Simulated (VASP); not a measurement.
# Rh (P6_3/mmc) in VASP: a series of runs

Runs on Rh. Level: PBEsol. Tasks: single point.

All numbers are computed with VASP 6.6.1; they aren't measurements. Logs are shortened: lines on timing, memory, paths and dates and some standing lists are left out, and cuts for length are marked.

## (1) The cell of the first run

It takes space group P6_3/mmc (No. 194, hexagonal). Conventional cell: a = 2.702 Å, b = 2.702 Å, c = 8.495 Å, α = 90.00°, β = 90.00°, γ = 120.00°. Rh (site symmetry -3m) has 12 Rh at 2.64 to 2.70 Å within 3.5 Å. Within 3.5 Å of Rh (site symmetry -6m2) lie 12 Rh at 2.64 to 2.70 Å.

This isn't the form of Rh at room conditions, which is fcc.

## (2) Single point, PBEsol

INCAR reads:

```
SYSTEM = Rh
ALGO = Fast
EDIFF = 1E-7
ENCUT = 520
GGA = PS
ISIF = 2
ISMEAR = 0
LASPH = .TRUE.
LCHARG = .TRUE.
LELF = .TRUE.
LREAL = .FALSE.
LVHAR = .TRUE.
LWAVE = .FALSE.
NBANDS = 38
NELM = 80
PREC = Accurate
SIGMA = 0.15
```

KPOINTS reads:

```
k-points
0
G
  18 18 6
  0 0 0
```

POSCAR reads:

```
Rh
1.0
    2.7023000000      0.0000000000      0.0000000000
   -1.3511500000      2.3402604486      0.0000000000
    0.0000000000      0.0000000000      8.4948000000
Rh
4
Direct
    0.0000000000      0.0000000000      0.0000000000
    0.3333333333      0.6666666667      0.2500000000
    0.0000000000      0.0000000000      0.5000000000
    0.6666666667      0.3333333333      0.7500000000
```

Potentials or basis: VASP PAW PBE potentials, release 64 (Rh_pv).

Run with:

```bash
$ cat potpaw_PBE.64/Rh_pv/POTCAR > POTCAR
$ mpirun -np 1 vasp_std > vasp.out
```

OUTCAR:

```text
SYSTEM = Rh
   EDIFF = 1E-7
   ENCUT = 520
   GGA = PS
   ISIF = 2
   ISMEAR = 0
   LASPH = .TRUE.
   LREAL = .FALSE.
   NELM = 80
   PREC = Accurate

 ion  position               nearest neighbor table
   1  0.000  0.000  0.000-   2 2.64   4 2.64   2 2.64   4 2.64   4 2.64   2 2.64
   2  0.333  0.667  0.250-   1 2.64   3 2.64   1 2.64   3 2.64   1 2.64   3 2.64
   3  0.000  0.000  0.500-   2 2.64   4 2.64   2 2.64   4 2.64   4 2.64   2 2.64
   4  0.667  0.333  0.750-   1 2.64   3 2.64   1 2.64   3 2.64   1 2.64   3 2.64

  LATTYP: Found a hexagonal cell.
 ALAT       =     2.7023000000
 C/A-ratio  =     3.1435443881

  Lattice vectors:

 A1 = (   2.7023000000,   0.0000000000,   0.0000000000)
 A2 = (  -1.3511500000,   2.3402604486,   0.0000000000)
 A3 = (   0.0000000000,   0.0000000000,   8.4948000000)

Analysis of symmetry for initial positions (statically):
=====================================================================
 Subroutine PRICEL returns:
 Original cell was already a primitive cell.

 Routine SETGRP: Setting up the symmetry group for a
 hexagonal supercell.

 Subroutine GETGRP returns: Found 24 space group operations
 (whereof 12 operations were pure point group operations)
 out of a pool of 24 trial point group operations.

The static configuration has the point symmetry D_3d.
 The point group associated with its full space group is D_6h.

Analysis of symmetry for dynamics (positions and initial velocities):
=====================================================================
 Subroutine PRICEL returns:
 Original cell was already a primitive cell.

 Routine SETGRP: Setting up the symmetry group for a
 hexagonal supercell.

 Subroutine GETGRP returns: Found 24 space group operations
 (whereof 12 operations were pure point group operations)
 out of a pool of 24 trial point group operations.

The dynamic configuration has the point symmetry D_3d.
 The point group associated with its full space group is D_6h.

 Subroutine INISYM returns: Found 24 space group operations
 (whereof 12 operations are pure point group operations),
 and found     1 'primitive' translations

----------------------------------------------------------------------------------------

                                     Primitive cell

  volume of cell :      53.7218

  direct lattice vectors                    reciprocal lattice vectors
     2.702300000  0.000000000  0.000000000     0.370055138  0.213651434  0.000000000
    -1.351150000  2.340260449  0.000000000     0.000000000  0.427302867  0.000000000
     0.000000000  0.000000000  8.494800000     0.000000000  0.000000000  0.117719075

  length of vectors
     2.702300000  2.702300000  8.494800000     0.427302867  0.427302867  0.117719075

  position of ions in fractional coordinates (direct lattice)
     0.000000000  0.000000000  0.000000000
     0.333333333  0.666666667  0.250000000
     0.000000000  0.000000000  0.500000000
     0.666666667  0.333333333  0.750000000

  ion indices of the primitive-cell ions
   primitive index   ion index
                 1           1
                 2           2
                 3           3
                 4           4

----------------------------------------------------------------------------------------

 KPOINTS: k-points

Automatic generation of k-mesh.
 Grid dimensions read from file:
 generate k-points for:   18   18    6

 Generating k-lattice:

  Cartesian coordinates                     Fractional coordinates (reciprocal lattice)
     0.020558619  0.011869524  0.000000000     0.055555556  0.000000000  0.000000000
     0.000000000  0.023739048  0.000000000     0.000000000  0.055555556  0.000000000
     0.000000000  0.000000000  0.019619846     0.000000000  0.000000000  0.166666667

  Length of vectors
     0.023739048  0.023739048  0.019619846

  Shift w.r.t. Gamma in fractional coordinates (k-lattice)
     0.000000000  0.000000000  0.000000000

 Subroutine IBZKPT returns following result:
 ===========================================

 Found    148 irreducible k-points:

 Following reciprocal coordinates:
            Coordinates               Weight
  0.000000  0.000000  0.000000      1.000000
  0.055556  0.000000  0.000000      6.000000
  0.111111  0.000000  0.000000      6.000000
  0.166667  0.000000  0.000000      6.000000
  0.222222  0.000000  0.000000      6.000000
  0.277778  0.000000  0.000000      6.000000
[... 16 lines left out ...]
  0.333333  0.111111  0.000000     12.000000
  0.388889  0.111111  0.000000     12.000000
 [... further k-points ...]
   k-points           NKPTS =    148   k-points in BZ     NKDIM =    148   number of bands    NBANDS=     38
   number of dos      NEDOS =    301   number of ions     NIONS =      4
   total plane-waves  NPLWV =  25600
   dimension x,y,z NGX =    20 NGY =   20 NGZ =   64
   dimension x,y,z NGXF=    40 NGYF=   40 NGZF=  128
   ions per type =               4
   NGX,Y,Z   is equivalent  to a cutoff of  12.30, 12.30, 12.53 a.u.
   NGXF,Y,Z  is equivalent  to a cutoff of  24.61, 24.61, 25.05 a.u.
 SYSTEM =  Rh
   PREC   = accura    normal or accurate (medium, high low for compatibility)
   ISTART =      0    job   : 0-new  1-cont  2-samecut
   ICHARG =      2    charge: 1-file 2-atom 10-const
   ISPIN  =      1    spin polarized calculation?
   LNONCOLLINEAR =      F non collinear calculations
   LSORBIT =      F    spin-orbit coupling
   LASPH  =      T    aspherical Exc in radial PAW
   ENCUT  =  520.0 eV  38.22 Ry    6.18 a.u.   5.02  5.02 15.79*2*pi/ulx,y,z
   NELM   =     80;   NELMIN=  2; NELMDL= -5     # of ELM steps
   EDIFF  = 0.1E-06   stopping-criterion for ELM
   LREAL  =      F    real-space projection
   EDIFFG = 0.1E-05   stopping-criterion for IOM
   NSW    =      0    number of steps for IOM
   IBRION =     -1    ionic relax: 0-MD 1-quasi-New 2-CG
   NFREE  =      0    steps in history (QN), initial steepest desc. (CG)
   ISIF   =      2    stress and relaxation
   ISYM   =      2    0-nonsym 1-usesym 2-fastsym
   POTIM  = 0.5000    time-step for ionic-motion
   TEBEG  =    0.0;   TEEND  =   0.0 temperature during run
   PSTRESS=    0.0 pullay stress
   NELECT =      60.0000    total number of electrons
   NUPDOWN=      -1.0000    fix difference up-down
   EMIN   =  10.00;   EMAX   =-10.00  energy-range for DOS
   EFERMI =   0.00;   METHOD = LEGACY
   ISMEAR =     0;   SIGMA  =   0.15  broadening in eV -4-tet -1-fermi 0-gaus
   EFERMI_NEDOS =   21; number of points for ismear=-14 and -15
   IALGO  =     68    algorithm
   IMIX   =      4    mixing-type and parameters
     AMIX     =   0.40;   BMIX     =  1.00
     AMIX_MAG =   1.60;   BMIX_MAG =  1.00
  volume/ion in A,a.u.               =      13.43        90.63
  Fermi-wavevector in a.u.,A,eV,Ry     =   1.698537  3.209769 39.253176  2.885027
  Thomas-Fermi vector in A             =   2.779018
   LORBIT       =      0    0 simple, 1 ext, 2 COOP (PROOUT), +10 PAW based schemes
   GGA     = PS    functional components
   LHFCALC =     F    Hartree Fock is set to
   AEXX    =    0.0000 exact exchange contribution
   IVDW    =     0    specifies the selected vdW correction
   LEPSILON=     F    determine dielectric tensor
   LRPA    =     F    only Hartree local field effects (RPA)
 non-spin polarized calculation
 RMM-DIIS sequential band-by-band and
 Gauss-broadening in eV      SIGMA  =   0.15
  energy-cutoff  :      520.00
  volume of cell :       53.72
 maximum number of plane-waves:      1476
 NGX is ok and might be reduce to    20

 number of electron      59.9999985 magnetization

 Free energy of the ion-electron system (eV)
  ---------------------------------------------------
  ext. energy  EPLUGINS =         0.00000000
  ---------------------------------------------------
  free energy    TOTEN  =       -32.44326865 eV

  energy without entropy =      -32.38227898  energy(sigma->0) =      -32.41277382

 E-fermi :  12.2314     XC(G=0): -14.3675

 val. band max:       12.2277694542   @ k =   0.1667   0.0556   0.3333
 cond. band min:      12.2323312596   @ k =   0.3889   0.2222   0.1667
 fundamental gap:      0.0045618054
 Fermi energy:        12.2313730606

 k-point     1 :       0.0000    0.0000    0.0000
  band No.  band energies     occupation
      1     -35.0431      2.00000
      2     -34.6157      2.00000
      3     -34.6155      2.00000
      4     -34.3139      2.00000
      5     -34.3139      2.00000
      6     -34.2600      2.00000
[... 30 lines left out ...]
     37      21.5666      0.00000
     38      26.6548      0.00000

 k-point     2 :       0.0556    0.0000    0.0000
  band No.  band energies     occupation
      1     -35.0351      2.00000
      2     -34.6192      2.00000
      3     -34.6186      2.00000
      4     -34.3299      2.00000
      5     -34.3194      2.00000
      6     -34.2708      2.00000
[... 30 lines left out ...]
     37      21.5445      0.00000
     38      26.8018      0.00000

 k-point     3 :       0.1111    0.0000    0.0000
  band No.  band energies     occupation
      1     -35.0118      2.00000
      2     -34.6319      2.00000
      3     -34.6292      2.00000
      4     -34.3752      2.00000
      5     -34.3353      2.00000
      6     -34.3014      2.00000
[... 30 lines left out ...]
     37      21.4833      0.00000
     38      27.1766      0.00000

 k-point     4 :       0.1667    0.0000    0.0000
  band No.  band energies     occupation
      1     -34.9748      2.00000
      2     -34.6594      2.00000
      3     -34.6515      2.00000
      4     -34.4420      2.00000
      5     -34.3590      2.00000
      6     -34.3512      2.00000
[... 30 lines left out ...]
     37      21.4001      0.00000
     38      27.4670      0.00000
[... 703 lines left out ...]
      4     -34.6707      2.00000
      5     -34.6329      2.00000
      6     -34.4803      2.00000
[... 30 lines left out ...]
     37      21.4131      0.00000
     38      22.8358      0.00000

 k-point    23 :       0.3333    0.1111    0.0000
  band No.  band energies     occupation
      1     -34.8935      2.00000
      2     -34.8732      2.00000
      3     -34.7271      2.00000
      4     -34.7001      2.00000
      5     -34.6901      2.00000
      6     -34.5006      2.00000
[... 30 lines left out ...]
     37      21.9706      0.00000
     38      22.1627      0.00000

 k-point    24 :       0.3889    0.1111    0.0000
  band No.  band energies     occupation
      1     -34.9296      2.00000
      2     -34.9024      2.00000
      3     -34.7650      2.00000
      4     -34.7252      2.00000
      5     -34.6359      2.00000
      6     -34.5147      2.00000
[... 30 lines left out ...]
     37      21.7996      0.00000
     38      21.8220      0.00000

 [... further k-points ...]

------------------------ aborting loop because EDIFF is reached ----------------------------------------

  FORCE on cell =-STRESS in cart. coord.  units (eV):
  Direction    XX          YY          ZZ          XY          YZ          ZX
  --------------------------------------------------------------------------------------
  -------------------------------------------------------------------------------------
  Total       -0.6300493     -0.6300493      3.9593807     -0.0000000      0.0000000     -0.0000000
  in kB      -18.7903215    -18.7903215    118.0828792     -0.0000000      0.0000000     -0.0000000
  external PRESSURE =      26.8340788 kB  Pullay stress =       0.0000000 kB

 VOLUME and BASIS-vectors are now :
 -----------------------------------------------------------------------------
  energy-cutoff  :      520.00
  volume of cell :       53.72
      direct lattice vectors                 reciprocal lattice vectors
     2.702300000  0.000000000  0.000000000     0.370055138  0.213651434  0.000000000
    -1.351150000  2.340260449  0.000000000     0.000000000  0.427302867  0.000000000
     0.000000000  0.000000000  8.494800000     0.000000000  0.000000000  0.117719075

 POSITION                                       TOTAL-FORCE (eV/Angst)
 -----------------------------------------------------------------------------------
      0.00000      0.00000      0.00000        -0.000000      0.000000      0.000000
     -0.00000      1.56017      2.12370        -0.000000      0.000000     -0.000000
      0.00000      0.00000      4.24740         0.000000      0.000000      0.000000
      1.35115      0.78009      6.37110         0.000000      0.000000      0.000000
 -----------------------------------------------------------------------------------
    total drift:                                0.000000     -0.000000      0.000000

  FREE ENERGIE OF THE ION-ELECTRON SYSTEM (eV)
  ---------------------------------------------------
  free  energy   TOTEN  =       -32.4432686479 eV

  energy  without entropy=      -32.3822789823  energy(sigma->0) =      -32.41277382
```

Wall time 6.6 min (1 thread of Intel Xeon Platinum 8259CL at 2.50GHz (Skylake/Cascade Lake), shared host); peak memory 0.32 GiB.

Results:

```yaml
Free_energy: -32.4433 eV
Pressure: 2.7 GPa
Band_gap_on_the_k_mesh: zero (bands 30 and 31 overlap by 1.98 eV)
```

Caveat: the stress differs along the axes, from -2 to 12 GPa; the PAW data sets were made with another functional, which shifts forces and pressure a little.

(Continued in part 2 of 2.)
